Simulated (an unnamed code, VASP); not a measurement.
## Two plane-wave programs on LiTaO3

```
Li Ta O
1.0
     2.59581    1.49869    4.64067
    -2.59581    1.49869    4.64067
     0.00000   -2.99738    4.64067
Li Ta O
2 2 6
Cartesian
  0.0000 0.0000 9.9208
  0.0000 0.0000 2.9598
  0.0000 0.0000 13.8483
  0.0000 0.0000 6.8873
  -0.6322 1.4568 8.2469
  1.5778 -0.1809 8.2469
  -0.9455 -1.2760 8.2469
  -1.6503 0.2227 5.9266
  0.6322 -1.5406 5.9266
  1.0180 1.3178 5.9266
```

Alike in both runs: functional PBE; k mesh 6 × 6 × 6; no spin polarisation.

The unnamed code relaxed the structure, and its values are those at the end. VASP's run is a single point on that final structure, the one shown.

```csv
,VASP,unnamed code
version,VASP 6.6.1,unnamed code
potentials or method,"VASP PAW PBE potentials, release 64 (Li_sv, Ta_pv, O)","scalar-relativistic, plane waves, PAW"
plane-wave cutoff (eV),750,420
occupations,"gaussian, width 0.01 eV",fixed
valence electrons in the cell,64,68
```

The unnamed code gave:

```
gap on the k mesh at the Fermi level (eV) : 3.80
least direct gap on the mesh (eV)         : 3.82
pressure (GPa)                            : 0.0
rms of the force components (eV/Å)        : 0.000
```

**Question.** Which values does VASP return?

**Answer.** gap on the k mesh at the Fermi level (eV): 3.77; least direct gap on the mesh (eV): 3.78; pressure (GPa): 0.4; rms of the force components (eV/Å): 0.039.

VASP's potentials hold 64 valence electrons a cell and the unnamed code's 68, so a difference there can come from the potentials and not from the codes.

Neither program's run includes spin-orbit coupling.

Cost of the runs:

- unnamed code: 89 s of wall time on 1 thread of an Intel Xeon Platinum 8259CL (Skylake/Cascade Lake), started by `dft run input.yaml --threads 1 --pin off --max-ram 2560MiB --backend cpu --events-out ev --progress --plain --runs-dir out`.

Each time is that of a single run on a host shared with other jobs, which can slow it. The unnamed code's time covers its whole relaxation, of 7 steps. The unnamed code was a development build.
